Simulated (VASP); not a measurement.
Wanted: the native input for a VASP 6.6.1 run.

```yaml
Task: relaxation of cell and atoms
Functional: PBE
Potentials_or_basis: VASP PAW PBE potentials, release 64 (Ta_pv, Si)
Cutoff: 500 eV
k_mesh: 12 × 12 × 6
Occupations: gaussian, width 0.1 eV
Spin: no spin polarisation
Dipole_correction: no
Further_INCAR_settings: ALGO = Normal; EDIFF = 1e-07; IBRION = 2; EDIFFG = -0.01; NSW = 100; ISIF = 3
```

The structure of TaSi2 lies in POSCAR:

```
TaSi2
1.0
    4.8043644975      0.0000000000      0.0000000000
   -2.4021822487      4.1607017039      0.0000000000
    0.0000000000      0.0000000000      6.6079301951
Ta Si
3 6
Direct
    0.5000000000      0.0000000000      0.5000000000
    0.5000000000      0.5000000000      0.8333333333
    0.0000000000      0.5000000000      0.1666666667
    0.1592894672      0.3185789343      0.5000000000
    0.8407105328      0.1592894672      0.8333333333
    0.6814210657      0.8407105328      0.1666666667
    0.8407105328      0.6814210657      0.5000000000
    0.1592894672      0.8407105328      0.8333333333
    0.3185789343      0.1592894672      0.1666666667
```

These files were run (other wordings do the same):

INCAR

```
ALGO     = Normal         # electronic algorithm
EDIFF    = 1E-7           # SCF threshold, eV
EDIFFG   = -0.01          # ionic threshold
ENCUT    = 500            # plane-wave cutoff, eV
GGA      = PE             # functional
GGA_COMPAT= F            
IBRION   = 2              # ionic algorithm
ISIF     = 3              # what is computed and relaxed
ISMEAR   = 0              # smearing method
LASPH    = T              # aspherical terms in the spheres
LCHARG   = F              # write CHGCAR
LREAL    = F              # projectors in reciprocal space
LWAVE    = F              # write WAVECAR
NELM     = 120            # most SCF steps
NELMIN   = 4            
NSW      = 100            # ionic steps
PREC     = Accurate       # precision mode
SIGMA    = 0.1            # smearing width, eV
```

KPOINTS

```
k-points
0
Gamma
  12 12 6
```

Potentials or basis: VASP PAW PBE potentials, release 64 (Ta_pv, Si).

Run with:

```console
$ cat potpaw_PBE.64/Ta_pv/POTCAR potpaw_PBE.64/Si/POTCAR > POTCAR
$ mpirun -np 1 vasp_std > vasp.out
```

Results of the run:

```
Relaxed volume                        : 14.67 Å³/atom
Relaxed cell                          : a = 4.807 Å, b = 4.807 Å, c = 6.597 Å, α = 90.00°, β = 90.00°, γ = 120.00°
Space group after relaxing (to 0.1 Å) : P6_222 (No. 180)
Energy gained by relaxing             : 0.1 meV/atom
Ionic steps                           : 5
Pressure after relaxing               : 0.0 GPa
Largest force after relaxing          : 0.008 eV/Å
Band gap on the k mesh                : zero (an odd number of electrons rules out a gap without spin polarisation)
```

Caveat: spin-orbit coupling is left out, which moves the levels of the heavy elements; an odd number of electrons without spin polarisation forces a metal; a magnetic or distorted state may lie lower.

It took 5.9 min on 1 thread of Intel(R) Xeon(R) 6975P-C (Granite Rapids) (shared host), peak memory 0.42 GiB.
